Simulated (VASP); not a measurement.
# Cs2CrTe6 (Fm-3m) in VASP: single point with PBE

Aim: the single point of Cs2CrTe6 with PBE.

Everything below comes from runs of VASP 6.6.1. Logs are shortened: lines on timing, memory, paths and dates and some standing lists are left out, and cuts for length are marked.

## 1. The cell of the first run

Symmetry: Fm-3m, No. 225, cubic system. Conventional cell: a = 11.079 Å, b = 11.079 Å, c = 11.079 Å, α = 90.00°, β = 90.00°, γ = 90.00°. Within 2.8 Å of Te (site symmetry 4mm) lie 1 Cr at 2.13 Å. Cr (site symmetry m-3m) has 6 Te at 2.13 Å within 2.8 Å. Cs (site symmetry -43m) has 12 Te at 3.97 Å and 4 Cr at 4.80 Å within 5.2 Å.

## 2. Single point, PBE

Input file INCAR:

```
PREC = Accurate
ENCUT = 500
EDIFF = 1E-6
ISMEAR = 0
SIGMA = 0.2395
LREAL = F
LASPH = T
NELM = 120
ALGO = Normal
ISIF = 2
LWAVE = F
LCHARG = F
GGA = PE
NBANDS = 43
GGA_COMPAT = F
```

Input file KPOINTS:

```
Automatic mesh
0
Gamma
  6 6 6
```

Input file POSCAR:

```
Cs2CrTe6
1.0
    0.0000000000      5.5395500000      5.5395500000
    5.5395500000      0.0000000000      5.5395500000
    5.5395500000      5.5395500000      0.0000000000
Te Cr Cs
6 1 2
Direct
    0.8080000000      0.1920000000      0.1920000000
    0.1920000000      0.8080000000      0.1920000000
    0.1920000000      0.8080000000      0.8080000000
    0.8080000000      0.1920000000      0.8080000000
    0.1920000000      0.1920000000      0.8080000000
    0.8080000000      0.8080000000      0.1920000000
    0.0000000000      0.0000000000      0.0000000000
    0.2500000000      0.2500000000      0.2500000000
    0.7500000000      0.7500000000      0.7500000000
```

Potentials or basis: VASP PAW PBE potentials, release 64 (Te, Cr_pv, Cs_sv).

The run is started by

```console
$ cat potpaw_PBE.64/Te/POTCAR potpaw_PBE.64/Cr_pv/POTCAR potpaw_PBE.64/Cs_sv/POTCAR > POTCAR
$ mpirun -np 1 vasp_std > vasp.out
```

OUTCAR:

```text
PREC = Accurate
   ENCUT = 500
   EDIFF = 1E-6
   ISMEAR = 0
   LREAL = F
   LASPH = T
   NELM = 120
   ISIF = 2
   GGA = PE

 ion  position               nearest neighbor table
   1  0.808  0.192  0.192-   7 2.13   4 3.01   5 3.01   6 3.01   2 3.01
   2  0.192  0.808  0.192-   7 2.13   3 3.01   5 3.01   6 3.01   1 3.01
   3  0.192  0.808  0.808-   7 2.13   4 3.01   5 3.01   6 3.01   2 3.01
   4  0.808  0.192  0.808-   7 2.13   3 3.01   5 3.01   6 3.01   1 3.01
   5  0.192  0.192  0.808-   7 2.13   2 3.01   3 3.01   4 3.01   1 3.01
   6  0.808  0.808  0.192-   7 2.13   2 3.01   3 3.01   4 3.01   1 3.01
   7  0.000  0.000  0.000-   1 2.13   2 2.13   3 2.13   4 2.13   5 2.13   6 2.13
   8  0.250  0.250  0.250-
   9  0.750  0.750  0.750-

  LATTYP: Found a face centered cubic cell.
 ALAT       =    11.0791000000

  Lattice vectors:

 A1 = (   0.0000000000,   5.5395500000,   5.5395500000)
 A2 = (   5.5395500000,   0.0000000000,   5.5395500000)
 A3 = (   5.5395500000,   5.5395500000,   0.0000000000)

Analysis of symmetry for initial positions (statically):
=====================================================================
 Subroutine PRICEL returns:
 Original cell was already a primitive cell.

 Routine SETGRP: Setting up the symmetry group for a
 face centered cubic supercell.

 Subroutine GETGRP returns: Found 48 space group operations
 (whereof 48 operations were pure point group operations)
 out of a pool of 48 trial point group operations.

The static configuration has the point symmetry O_h .

Analysis of symmetry for dynamics (positions and initial velocities):
=====================================================================
 Subroutine PRICEL returns:
 Original cell was already a primitive cell.

 Routine SETGRP: Setting up the symmetry group for a
 face centered cubic supercell.

 Subroutine GETGRP returns: Found 48 space group operations
 (whereof 48 operations were pure point group operations)
 out of a pool of 48 trial point group operations.

The dynamic configuration has the point symmetry O_h .

 Subroutine INISYM returns: Found 48 space group operations
 (whereof 48 operations are pure point group operations),
 and found     1 'primitive' translations

----------------------------------------------------------------------------------------

                                     Primitive cell

  volume of cell :     339.9801

  direct lattice vectors                    reciprocal lattice vectors
     0.000000000  5.539550000  5.539550000    -0.090260039  0.090260039  0.090260039
     5.539550000  0.000000000  5.539550000     0.090260039 -0.090260039  0.090260039
     5.539550000  5.539550000  0.000000000     0.090260039  0.090260039 -0.090260039

  length of vectors
     7.834106739  7.834106739  7.834106739     0.156334974  0.156334974  0.156334974

  position of ions in fractional coordinates (direct lattice)
     0.808000000  0.192000000  0.192000000
     0.192000000  0.808000000  0.192000000
     0.192000000  0.808000000  0.808000000
     0.808000000  0.192000000  0.808000000
     0.192000000  0.192000000  0.808000000
     0.808000000  0.808000000  0.192000000
     0.000000000  0.000000000  0.000000000
     0.250000000  0.250000000  0.250000000
     0.750000000  0.750000000  0.750000000

  ion indices of the primitive-cell ions
   primitive index   ion index
                 1           1
                 2           2
                 3           3
                 4           4
                 5           5
                 6           6
                 7           7
                 8           8
                 9           9

----------------------------------------------------------------------------------------

 KPOINTS: Automatic mesh

Automatic generation of k-mesh.
 Grid dimensions read from file:
 generate k-points for:    6    6    6

 Generating k-lattice:

  Cartesian coordinates                     Fractional coordinates (reciprocal lattice)
    -0.015043340  0.015043340  0.015043340     0.166666667  0.000000000  0.000000000
     0.015043340 -0.015043340  0.015043340     0.000000000  0.166666667  0.000000000
     0.015043340  0.015043340 -0.015043340     0.000000000  0.000000000  0.166666667

  Length of vectors
     0.026055829  0.026055829  0.026055829

  Shift w.r.t. Gamma in fractional coordinates (k-lattice)
     0.000000000  0.000000000  0.000000000

 Subroutine IBZKPT returns following result:
 ===========================================

 Found     16 irreducible k-points:

 Following reciprocal coordinates:
            Coordinates               Weight
  0.000000  0.000000  0.000000      1.000000
  0.166667  0.000000  0.000000      8.000000
  0.333333  0.000000  0.000000      8.000000
  0.500000  0.000000  0.000000      4.000000
  0.166667  0.166667  0.000000      6.000000
  0.333333  0.166667  0.000000     24.000000
[... 8 lines left out ...]
 -0.333333  0.333333  0.166667     24.000000
 -0.333333  0.500000  0.166667     12.000000
   k-points           NKPTS =     16   k-points in BZ     NKDIM =     16   number of bands    NBANDS=     43
   number of dos      NEDOS =    301   number of ions     NIONS =      9
   total plane-waves  NPLWV = 216000
   dimension x,y,z NGX =    60 NGY =   60 NGZ =   60
   dimension x,y,z NGXF=   120 NGYF=  120 NGZF=  120
   ions per type =               6   1   2
   NGX,Y,Z   is equivalent  to a cutoff of  12.73, 12.73, 12.73 a.u.
   NGXF,Y,Z  is equivalent  to a cutoff of  25.46, 25.46, 25.46 a.u.
 SYSTEM =  unknown system
   PREC   = accura    normal or accurate (medium, high low for compatibility)
   ISTART =      0    job   : 0-new  1-cont  2-samecut
   ICHARG =      2    charge: 1-file 2-atom 10-const
   ISPIN  =      1    spin polarized calculation?
   LNONCOLLINEAR =      F non collinear calculations
   LSORBIT =      F    spin-orbit coupling
   LASPH  =      T    aspherical Exc in radial PAW
   ENCUT  =  500.0 eV  36.75 Ry    6.06 a.u.  14.28 14.28 14.28*2*pi/ulx,y,z
   NELM   =    120;   NELMIN=  2; NELMDL= -5     # of ELM steps
   EDIFF  = 0.1E-05   stopping-criterion for ELM
   LREAL  =      F    real-space projection
   EDIFFG = 0.1E-04   stopping-criterion for IOM
   NSW    =      0    number of steps for IOM
   IBRION =     -1    ionic relax: 0-MD 1-quasi-New 2-CG
   NFREE  =      0    steps in history (QN), initial steepest desc. (CG)
   ISIF   =      2    stress and relaxation
   ISYM   =      2    0-nonsym 1-usesym 2-fastsym
   POTIM  = 0.5000    time-step for ionic-motion
   TEBEG  =    0.0;   TEEND  =   0.0 temperature during run
   PSTRESS=    0.0 pullay stress
   NELECT =      66.0000    total number of electrons
   NUPDOWN=      -1.0000    fix difference up-down
   EMIN   =  10.00;   EMAX   =-10.00  energy-range for DOS
   EFERMI =   0.00;   METHOD = LEGACY
   ISMEAR =     0;   SIGMA  =   0.24  broadening in eV -4-tet -1-fermi 0-gaus
   EFERMI_NEDOS =   21; number of points for ismear=-14 and -15
   IALGO  =     38    algorithm
   IMIX   =      4    mixing-type and parameters
     AMIX     =   0.40;   BMIX     =  1.00
     AMIX_MAG =   1.60;   BMIX_MAG =  1.00
  volume/ion in A,a.u.               =      37.78       254.92
  Fermi-wavevector in a.u.,A,eV,Ry     =   0.947920  1.791309 12.225545  0.898552
  Thomas-Fermi vector in A             =   2.076059
   LORBIT       =      0    0 simple, 1 ext, 2 COOP (PROOUT), +10 PAW based schemes
   GGA     = PE    functional components
   LHFCALC =     F    Hartree Fock is set to
   AEXX    =    0.0000 exact exchange contribution
   IVDW    =     0    specifies the selected vdW correction
   LEPSILON=     F    determine dielectric tensor
   LRPA    =     F    only Hartree local field effects (RPA)
 non-spin polarized calculation
 Gauss-broadening in eV      SIGMA  =   0.24
  energy-cutoff  :      500.00
  volume of cell :      339.98
 maximum number of plane-waves:      8657
 NGX is ok and might be reduce to    60
   NGX = 29   NGY = 29   NGZ = 29

 number of electron      65.9999984 magnetization

 Free energy of the ion-electron system (eV)
  ---------------------------------------------------
  ext. energy  EPLUGINS =         0.00000000
  ---------------------------------------------------
  free energy    TOTEN  =       -19.49639479 eV

  energy without entropy =      -18.97166756  energy(sigma->0) =      -19.23403117

 E-fermi :   4.2841     XC(G=0):  -8.2448

 val. band max:        4.2782193169   @ k =  -0.3333   0.1667   0.0000
 cond. band min:       4.2945879863   @ k =  -0.3333   0.5000   0.1667
 fundamental gap:      0.0163686694
 Fermi energy:         4.2840983104

 k-point     1 :       0.0000    0.0000    0.0000
  band No.  band energies     occupation
      1     -38.3938      2.00000
      2     -38.3938      2.00000
      3     -38.3938      2.00000
      4     -17.6994      2.00000
      5     -17.6900      2.00000
      6     -10.1885      2.00000
[... 35 lines left out ...]
     42       7.4587      0.00000
     43       8.1484      0.00000

 k-point     2 :       0.1667    0.0000    0.0000
  band No.  band energies     occupation
      1     -38.3938      2.00000
      2     -38.3938      2.00000
      3     -38.3938      2.00000
      4     -17.6986      2.00000
      5     -17.6905      2.00000
      6     -10.1883      2.00000
[... 35 lines left out ...]
     42       7.6094      0.00000
     43       8.2769      0.00000

 k-point     3 :       0.3333    0.0000    0.0000
  band No.  band energies     occupation
      1     -38.3938      2.00000
      2     -38.3938      2.00000
      3     -38.3938      2.00000
      4     -17.6967      2.00000
      5     -17.6921      2.00000
      6     -10.1878      2.00000
[... 35 lines left out ...]
     42       7.9148      0.00000
     43       8.3163      0.00000

 k-point     4 :       0.5000    0.0000    0.0000
  band No.  band energies     occupation
      1     -38.3938      2.00000
      2     -38.3938      2.00000
      3     -38.3938      2.00000
      4     -17.6944      2.00000
      5     -17.6943      2.00000
      6     -10.1876      2.00000
[... 495 lines left out ...]
     42       8.2457      0.00000
     43       8.3143      0.00000

 k-point    15 :      -0.3333    0.3333    0.1667
  band No.  band energies     occupation
      1     -38.3938      2.00000
      2     -38.3938      2.00000
      3     -38.3938      2.00000
      4     -17.6942      2.00000
      5     -17.6942      2.00000
      6     -10.1875      2.00000
[... 35 lines left out ...]
     42       8.4316      0.00000
     43       8.5296      0.00000

 k-point    16 :      -0.3333    0.5000    0.1667
  band No.  band energies     occupation
      1     -38.3938      2.00000
      2     -38.3938      2.00000
      3     -38.3938      2.00000
      4     -17.6950      2.00000
      5     -17.6934      2.00000
      6     -10.1875      2.00000
[... 35 lines left out ...]
     42       8.6287      0.00000
     43       8.8461      0.00000

------------------------ aborting loop because EDIFF is reached ----------------------------------------

  FORCE on cell =-STRESS in cart. coord.  units (eV):
  Direction    XX          YY          ZZ          XY          YZ          ZX
  --------------------------------------------------------------------------------------
  -------------------------------------------------------------------------------------
  Total       46.5695018     46.5695018     46.5695018     -0.0000000      0.0000000      0.0000000
  in kB      219.4616898    219.4616898    219.4616898     -0.0000000      0.0000000      0.0000000
  external PRESSURE =     219.4616898 kB  Pullay stress =       0.0000000 kB

 VOLUME and BASIS-vectors are now :
 -----------------------------------------------------------------------------
  energy-cutoff  :      500.00
  volume of cell :      339.98
      direct lattice vectors                 reciprocal lattice vectors
     0.000000000  5.539550000  5.539550000    -0.090260039  0.090260039  0.090260039
     5.539550000  0.000000000  5.539550000     0.090260039 -0.090260039  0.090260039
     5.539550000  5.539550000  0.000000000     0.090260039  0.090260039 -0.090260039

 POSITION                                       TOTAL-FORCE (eV/Angst)
 -----------------------------------------------------------------------------------
      2.12719      5.53955      5.53955        10.470177      0.000000     -0.000000
      5.53955      2.12719      5.53955         0.000000     10.470177     -0.000000
      8.95191      5.53955      5.53955       -10.470177      0.000000     -0.000000
      5.53955      8.95191      5.53955         0.000000    -10.470177     -0.000000
      5.53955      5.53955      2.12719         0.000000      0.000000     10.470177
      5.53955      5.53955      8.95191         0.000000      0.000000    -10.470177
      0.00000      0.00000      0.00000         0.000000      0.000000     -0.000000
      2.76978      2.76978      2.76978         0.000000      0.000000     -0.000000
      8.30933      8.30933      8.30933         0.000000      0.000000      0.000000
 -----------------------------------------------------------------------------------
    total drift:                               -0.000000     -0.000000     -0.000000

  FREE ENERGIE OF THE ION-ELECTRON SYSTEM (eV)
  ---------------------------------------------------
  free  energy   TOTEN  =       -19.4963947868 eV

  energy  without entropy=      -18.9716675577  energy(sigma->0) =      -19.23403117
```

Wall time 19 min (1 thread of Intel Xeon 8259CL, shared host); peak memory 0.63 GiB.

What came out:

```
Free energy            : -19.4964 eV
Pressure               : 21.9 GPa
Largest force          : 10.470 eV/Å
Band gap on the k mesh : zero (bands 33 and 34 overlap by 0.24 eV)
```

Forces in eV/Å, atoms in the order of the input:
```
Te   10.470   0.000   0.000
Te    0.000  10.470   0.000
Te  -10.470   0.000   0.000
Te    0.000 -10.470   0.000
Te    0.000   0.000  10.470
Te    0.000   0.000 -10.470
Cr    0.000   0.000   0.000
Cs    0.000   0.000   0.000
Cs    0.000   0.000   0.000
```

Levels at points of the mesh, in eV from the Fermi level:
| k point | band 30 | band 31 | band 32 | band 33 | band 34 | band 35 | band 36 | band 37 |
| --- | --- | --- | --- | --- | --- | --- | --- | --- |
| (0.00, 0.00, 0.00) | -0.11 | -0.11 | -0.11 | 0.21 | 0.21 | 0.21 | 0.92 | 0.92 |
| (0.50, 0.00, 0.00) | -1.13 | -0.21 | -0.03 | -0.03 | 0.04 | 0.04 | 0.35 | 0.35 |
| (0.50, 0.50, 0.00) | -1.20 | -0.50 | -0.18 | -0.18 | -0.03 | -0.03 | 0.27 | 0.27 |

Caveat: the cell stands under pressure; spin-orbit coupling is left out, which moves the levels of the heavy elements; the run has no spin polarisation; forces of over 1 eV/Å act on the atoms, so gaps and moduli don't describe the material at rest. Spin polarisation is off, so any magnetic state and its effect on volume and gap are missing.
